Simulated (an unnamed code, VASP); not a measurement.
# Ta2HN in VASP and in the unnamed code

```
Ta N H
1.0
     3.07086    0.00000    0.00000
    -1.53543    2.65944    0.00000
     0.00000    0.00000   19.35702
Ta N H
2 1 1
Direct
  0.33333 0.66667 0.32841
  0.66667 0.33333 0.20664
  0.00000 0.00000 0.26753
  0.88889 0.11111 0.44051
```

Alike in both runs: task single point; functional PBE; dispersion D3(BJ); k mesh 9 × 9 × 1; occupations gaussian, width 0.1 eV; collinear spin.

|  | VASP | unnamed code |
| --- | --- | --- |
| version | VASP 6.6.1 | unnamed code |
| potentials or method | VASP PAW PBE potentials, release 64 (Ta_pv, N, H) | scalar-relativistic, plane waves, PAW |
| plane-wave cutoff (eV) | 520 | 420 |
| valence electrons in the cell | 28 | 32 |

The unnamed code gave:

| Property | Result |
| --- | --- |
| gap on the k mesh at the Fermi level (eV) | none |
| rms of the force components (eV/Å) | 0.995 |
| net moment per atom (μB) | 0.00 |

Task: Estimate VASP's values.

Result: gap on the k mesh at the Fermi level (eV): none; rms of the force components (eV/Å): 1.011; net moment per atom (μB): 0.00.

Atom by atom the forces differ by 0.023 eV/Å (rms over components). A gap of «none» marks a metal or a gap that the smearing closes. VASP's potentials hold 28 valence electrons a cell and the unnamed code's 32, so a difference there can come from the potentials and not from the codes. The unnamed code's warnings: seeded moment not kept.

Spin-orbit coupling is off throughout.

Time and hardware:

- unnamed code: 26 s of wall time on 1 thread of an Arm Neoverse V2, started by `dft run input.yaml --threads 1 --pin off --max-ram 3072MiB --backend cpu --events-out ev --progress --plain --runs-dir out`.

Each run was timed once on a shared host, so it is rough. A run may also have computed things that aren't shown. The unnamed code was a development build.
